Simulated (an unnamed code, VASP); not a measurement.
# Cs in VASP and in the unnamed code

The input INCAR:

```
SYSTEM = Cs
PREC = Accurate ; ENCUT = 600
EDIFF = 1E-6 ; ISMEAR = -1
SIGMA = 0.1 ; LREAL = .False.
LASPH = .True. ; NELM = 80
ALGO = Normal ; ISIF = 3
LWAVE = .False. ; LCHARG = .False.
GGA = B5 ; ALDAX = 1.0
AGGAX = 1.0 ; AGGAC = 1.0
ALDAC = 0.0 ; IBRION = 2
NSW = 80 ; EDIFFG = -0.01
```

KPOINTS

```
Automatic mesh
0
Gamma
  5 5 6
  0 0 0
```

Contents of POSCAR:

```
Cs
1.0
    8.5460026433      0.0000000000      0.0000000000
   -4.2730013217      7.4010553899      0.0000000000
    0.0000000000      0.0000000000      5.2386996204
Cs
3
Direct
    0.0000000000      0.0000000000      0.0000000000
    0.3333333333      0.6666666667      0.5000000000
    0.6666666667      0.3333333333      0.5000000000
```

Input for the unnamed code:

```yaml
crystal:
  lattice:
    - [8.5460026433, 0.0, 0.0]
    - [-4.2730013217, 7.4010553899, 0.0]
    - [0.0, 0.0, 5.2386996204]
  atoms:
    - { symbol: Cs, position: [0.0, 0.0, 0.0] }
    - { symbol: Cs, position: [0.3333333333, 0.6666666667, 0.5] }
    - { symbol: Cs, position: [0.6666666667, 0.3333333333, 0.5] }
hamiltonian:
  xc: blyp
  pseudopotentials:
    kind: paw
    paw:
      Cs: "pseudopotentials/Cs.paw"
basis:
  ecutwfc: 420
  fft_grid_basis: typed
kpoints:
  mp_grid: { grid: [5, 5, 6], shift: [0, 0, 0] }
magnetization:
  spin_polarized: false
scf:
  occupations: { method: fermi_dirac, width: 0.1 }
relax:
  max_steps: 60
  f_tol: 0.01
  cell: {}
```

Alike in both runs: task relaxation of cell and atoms; functional BLYP; k mesh 5 × 5 × 6; occupations fermi-dirac, width 0.1 eV; no spin polarisation.

```csv
,VASP,unnamed code
version,VASP 6.6.1,unnamed code
potentials or method,"VASP PAW PBE potentials, release 64 (Cs_sv)","plane waves (420 eV) with PAW, scalar-relativistic"
plane-wave cutoff (eV),600,420
valence electrons in the cell,27,27
```

|  | VASP | unnamed code | unnamed code less VASP |
| --- | --- | --- | --- |
| relaxed volume (Å³/atom) | 125.77 | 126.08 | +0.305 |
| relaxed length of the cell vector where the two differ most in proportion (Å) | 8.964 | 8.982 | +0.0181 |

VASP's potentials were made for PBE, not for BLYP.

Spin-orbit coupling is off throughout.
